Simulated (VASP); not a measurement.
# Ca3H4 (Im-3m) in VASP: further runs, part 2 of 2

VASP 6.6.1. The steps go on from the part before.

## Step 4: Relaxation of cell and atoms, PBE

This run uses another cell than the first one, of 16.22 Å³/atom.

INCAR

```
SYSTEM = Ca3H4
ALGO     = Normal         ! electronic algorithm
EDIFF    = 1E-6           ! SCF threshold, eV
EDIFFG   = -0.04          ! ionic threshold
ENCUT    = 600            ! plane-wave cutoff, eV
GGA      = PE             ! functional
IBRION   = 2              ! ionic algorithm
ISIF     = 3              ! what is computed and relaxed
ISMEAR   = 0              ! smearing method
LASPH    = .True.         ! aspherical terms in the spheres
LCHARG   = .False.        ! write CHGCAR
LREAL    = .False.        ! projectors in reciprocal space
LWAVE    = .False.        ! write WAVECAR
NELM     = 100            ! most SCF steps
NSW      = 90             ! ionic steps
PREC     = Accurate       ! precision mode
SIGMA    = 0.1            ! smearing width, eV
```

KPOINTS

```
k-points
0
Gamma
  4 4 4
  0 0 0
```

POSCAR

```
Ca3H4
1.0
   -3.0505943100      3.0505943100      3.0505943100
    3.0505943100     -3.0505943100      3.0505943100
    3.0505943100      3.0505943100     -3.0505943100
Ca H
3 4
Direct
    0.0000000000      0.5000000000      0.5000000000
    0.5000000000      0.0000000000      0.5000000000
    0.5000000000      0.5000000000      0.0000000000
    0.5000000000      0.5000000000      0.5000000000
    0.0000000000      0.0000000000      0.5000000000
    0.0000000000      0.5000000000      0.0000000000
    0.5000000000      0.0000000000      0.0000000000
```

Potentials or basis: VASP PAW PBE potentials, release 64 (Ca_sv, H).

Command:

```console
$ cat potpaw_PBE.64/Ca_sv/POTCAR potpaw_PBE.64/H/POTCAR > POTCAR
$ mpirun -np 1 vasp_std > vasp.out
```

OUTCAR:

```text
SYSTEM = Ca3H4
   EDIFF = 1E-6
   EDIFFG = -0.04
   ENCUT = 600
   GGA = PE
   IBRION = 2
   ISIF = 3
   ISMEAR = 0
   LASPH = .True.
   LREAL = .False.
   NELM = 100
   NSW = 90
   PREC = Accurate

 ion  position               nearest neighbor table
   1  0.000  0.500  0.500-   2 3.05   3 3.05   3 3.05   2 3.05
   2  0.500  0.000  0.500-   1 3.05   3 3.05   3 3.05   1 3.05
   3  0.500  0.500  0.000-   1 3.05   2 3.05   2 3.05   1 3.05
   4  0.500  0.500  0.500-
   5  0.000  0.000  0.500-
   6  0.000  0.500  0.000-
   7  0.500  0.000  0.000-

  LATTYP: Found a body centered cubic cell.
 ALAT       =     6.1011886200

  Lattice vectors:

 A1 = (  -3.0505943100,   3.0505943100,   3.0505943100)
 A2 = (   3.0505943100,  -3.0505943100,   3.0505943100)
 A3 = (   3.0505943100,   3.0505943100,  -3.0505943100)

Analysis of symmetry for initial positions (statically):
=====================================================================
 Subroutine PRICEL returns:
 Original cell was already a primitive cell.

 Routine SETGRP: Setting up the symmetry group for a
 body centered cubic supercell.

 Subroutine GETGRP returns: Found 48 space group operations
[... 146 lines left out ...]
 maximum number of plane-waves:      3812
   NGX = 21   NGY = 21   NGZ = 21

--------------------------------------- Ionic step        1  -------------------------------------------

 number of electron      33.9999995 magnetization

 Free energy of the ion-electron system (eV)
  ---------------------------------------------------
  ext. energy  EPLUGINS =         0.00000000
  ---------------------------------------------------
  free energy    TOTEN  =       -19.44224634 eV

  energy without entropy =      -19.41958214  energy(sigma->0) =      -19.43091424

------------------------ aborting loop because EDIFF is reached ----------------------------------------

  FORCE on cell =-STRESS in cart. coord.  units (eV):
  Direction    XX          YY          ZZ          XY          YZ          ZX
  --------------------------------------------------------------------------------------
  -------------------------------------------------------------------------------------
  Total       -0.6076746     -0.6076746     -0.6076746     -0.0000000     -0.0000000      0.0000000
  in kB       -8.5736998     -8.5736998     -8.5736998     -0.0000000     -0.0000000      0.0000000
  external PRESSURE =      -8.5736998 kB  Pullay stress =       0.0000000 kB
[... 69 lines left out ...]
--------------------------------------- Ionic step        3  -------------------------------------------

 number of electron      33.9999997 magnetization

 Free energy of the ion-electron system (eV)
  ---------------------------------------------------
  ext. energy  EPLUGINS =         0.00000000
  ---------------------------------------------------
  free energy    TOTEN  =       -19.45171648 eV

  energy without entropy =      -19.43114344  energy(sigma->0) =      -19.44142996

 E-fermi :   3.4789     XC(G=0):  -8.6314

 val. band max:        3.4682639645   @ k =   0.2500   0.0000   0.0000
 cond. band min:       3.5253467541   @ k =   0.0000   0.0000   0.0000
 fundamental gap:      0.0570827896
 Fermi energy:         3.4788909642

 k-point     1 :       0.0000    0.0000    0.0000
  band No.  band energies     occupation
      1     -38.8470      2.00000
      2     -38.6888      2.00000
      3     -38.6888      2.00000
      4     -20.2412      2.00000
      5     -20.2412      2.00000
      6     -20.2412      2.00000
[... 215 lines left out ...]
  FREE ENERGIE OF THE ION-ELECTRON SYSTEM (eV)
  ---------------------------------------------------
  free  energy   TOTEN  =       -19.4517164818 eV

  energy  without entropy=      -19.4311434442  energy(sigma->0) =      -19.44142996

 reached required accuracy - stopping structural energy minimisation
```

CONTCAR:

```text
Ca3H4
   1.00000000000000
    -3.0218999792340120    3.0218999792340120    3.0218999792340120
     3.0218999792340120   -3.0218999792340120    3.0218999792340120
     3.0218999792340120    3.0218999792340120   -3.0218999792340120
  Ca              H
     3     4
Direct
     0.0000000000000000    0.5000000000000000    0.5000000000000000
     0.5000000000000000    0.0000000000000000    0.5000000000000000
     0.5000000000000000    0.5000000000000000    0.0000000000000000
     0.5000000000000000    0.5000000000000000    0.5000000000000000
     0.0000000000000000    0.0000000000000000    0.5000000000000000
     0.0000000000000000    0.5000000000000000    0.0000000000000000
     0.5000000000000000    0.0000000000000000    0.0000000000000000

  0.00000000E+00  0.00000000E+00  0.00000000E+00
  0.00000000E+00  0.00000000E+00  0.00000000E+00
  0.00000000E+00  0.00000000E+00  0.00000000E+00
  0.00000000E+00  0.00000000E+00  0.00000000E+00
  0.00000000E+00  0.00000000E+00  0.00000000E+00
  0.00000000E+00  0.00000000E+00  0.00000000E+00
  0.00000000E+00  0.00000000E+00  0.00000000E+00
```

It took 97 s on 1 thread of Oxide Virtual Turin-like, shared host; peak memory 0.23 GiB.

Results:

| Quantity | Value |
| --- | --- |
| Free energy | -19.4517 eV |
| Relaxed volume | 15.77 Å³/atom |
| Relaxed cell | a = 5.234 Å, b = 5.234 Å, c = 5.234 Å, α = 109.47°, β = 109.47°, γ = 109.47° |
| Space group after relaxing (to 0.1 Å) | Im-3m (No. 229) |
| Energy gained by relaxing | 1.4 meV/atom |
| Ionic steps | 3 |
| Pressure after relaxing | -0.1 GPa |

The path:
```csv
step,energy change (eV),largest force (eV/Å),pressure (GPa),volume (Å³)
1,0.0000,0.0000,-0.86,113.56
2,-0.0062,0.0000,-0.52,112.14
3,-0.0095,0.0000,-0.07,110.38
```

Final structure:
```
CELL_PARAMETERS angstrom
-3.02190 3.02190 3.02190
3.02190 -3.02190 3.02190
3.02190 3.02190 -3.02190
ATOMIC_POSITIONS crystal
Ca 0.00000 0.50000 0.50000
Ca 0.50000 0.00000 0.50000
Ca 0.50000 0.50000 0.00000
H 0.50000 0.50000 0.50000
H 0.00000 0.00000 0.50000
H 0.00000 0.50000 0.00000
H 0.50000 0.00000 0.00000
```

Caveat: the k points lie up to 0.37 Å⁻¹ apart in the final cell; the highest band is partly filled, so the run has too few bands.

## Step 5: Single point, PBE

This run uses another cell than the first one, of 16.04 Å³/atom.

INCAR

```
SYSTEM = Ca3H4
  PREC = Accurate
  ENCUT = 520
  EDIFF = 1E-6
  ISMEAR = 0
  SIGMA = 0.1
  LREAL = .False.
  LASPH = .True.
  NELM = 60
  ALGO = Fast
  ISIF = 2
  LWAVE = .False.
  LCHARG = .False.
  GGA = PE
  NBANDS = 26
```

KPOINTS

```
Automatic mesh
0
Gamma
  10 10 10
  0 0 0
```

Edit POSCAR of step 4 so:

```diff
@@ -2,5 +2,5 @@
 1.0
-   -3.0505943100      3.0505943100      3.0505943100
-    3.0505943100     -3.0505943100      3.0505943100
-    3.0505943100      3.0505943100     -3.0505943100
+   -3.0388243205      3.0388243205      3.0388243205
+    3.0388243205     -3.0388243205      3.0388243205
+    3.0388243205      3.0388243205     -3.0388243205
 Ca H
```

Command:

```console
$ cat potpaw_PBE.64/Ca_sv/POTCAR potpaw_PBE.64/H/POTCAR > POTCAR
$ mpirun -np 1 vasp_std > vasp.out
```

Run time: 5.2 min. Hardware: 1 thread of Oxide Virtual Turin-like, shared host; peak memory 0.27 GiB.

It converged, with:

| Quantity | Value |
| --- | --- |
| Free energy | -19.4291 eV |
| Pressure | 0.0 GPa |
| Band gap on the k mesh | zero (bands 17 and 18 overlap by 2.51 eV) |

Levels at points of the mesh, in eV from the Fermi level:
```csv
k point,band 14,band 15,band 16,band 17,band 18,band 19
"(0.00, 0.00, 0.00)",-4.59,-4.59,-4.59,0.12,0.12,0.87
"(0.50, 0.00, 0.00)",-5.45,-4.45,-4.02,0.03,0.51,0.77
"(0.50, 0.50, 0.50)",-4.74,-4.74,-2.21,-1.54,-1.54,-1.05
```

## Step 6: Overview

```csv
task,cell,k mesh,cutoff (eV),gap on the mesh (eV),pressure (GPa)
single point,"a = 5.217 Å, angles 109.5°, 7 atoms",4 × 4 × 4,520,none,0.1
single point,"a = 5.284 Å, angles 109.5°, 7 atoms",4 × 4 × 4,520,none,-1.0
relaxation of cell and atoms,"relaxed from a = 5.284 Å, angles 109.5°, 7 atoms",4 × 4 × 4,600,-,-0.1
single point,"a = 5.263 Å, angles 109.5°, 7 atoms",10 × 10 × 10,520,none,0.0
```

Alike in all rows: level PBE; potentials or basis VASP PAW PBE potentials, release 64 (Ca_sv, H); no spin polarisation; smearing gaussian 0.1 eV.

Caveats: some runs use coarse meshes; the highest band is partly filled, so the run has too few bands (at least some runs).

Absolute energies hang on the potentials; compare differences alone.

The gap in the log of VASP goes by the Fermi energy; the results here count the filled bands.